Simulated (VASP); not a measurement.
AlBH: single point with r2SCAN

AlBH:

```
H Al B
1.0
     2.96232    0.05137   -0.12941
     1.36960   -6.17534    0.05136
     0.12539    0.05178   -2.65056
H Al B
2 2 2
Direct
  0.93105 0.17835 0.75414
  0.07381 0.82549 0.23636
  0.30272 0.39570 0.28591
  0.72454 0.59614 0.69387
  0.46364 0.07968 0.22473
  0.53917 0.92440 0.73267
```

| Item | Value |
| --- | --- |
| Program | VASP 6.6.1 |
| Task | single point |
| Functional | r2SCAN |
| Potentials or basis | VASP PAW PBE potentials, release 64 (H, Al, B) |
| Cutoff | 550 eV |
| k mesh | 6 × 3 × 7, shifted |
| Occupations | fermi-dirac, width 0.0478 eV |
| Spin | no spin polarisation |

| Property | Result |
| --- | --- |
| Pressure | 39.6 GPa |
| Largest force | 5.645 eV/Å |
| Band gap on the k mesh | zero (bands 7 and 8 overlap by 4.79 eV) |

Forces on the atoms (eV/Å):
```
H   -0.007  0.049 -0.143
H   -0.098 -0.110 -0.247
Al   0.977  3.708  2.824
Al  -0.966 -4.740 -2.908
B    0.024  0.504 -0.384
B    0.071  0.590  0.858
```

Stress tensor (GPa, compression positive):
```
26.96  4.79  4.45
 4.79 51.31 18.46
 4.45 18.46 40.56
```

Levels at points of the mesh, in eV from the Fermi level:
```
           k point  band 4  band 5  band 6  band 7  band 8  band 9  band 10  band 11
(0.00, 0.50, 0.00)   -5.17    0.47    0.83    2.88    3.74    4.27     4.57     5.36
(0.50, 0.50, 0.00)   -7.58   -4.09   -3.70   -0.80    1.44    2.28     6.75     8.55
```

Wall time 76 s on 1 thread of Intel Xeon 8481C, with other jobs on the host, peak memory 0.2 GiB.

Caveat: the k points lie up to 0.36 Å⁻¹ apart, too coarse for converged energies and pressures of a metal; the PAW data sets were made with another functional, which shifts forces and pressure a little.
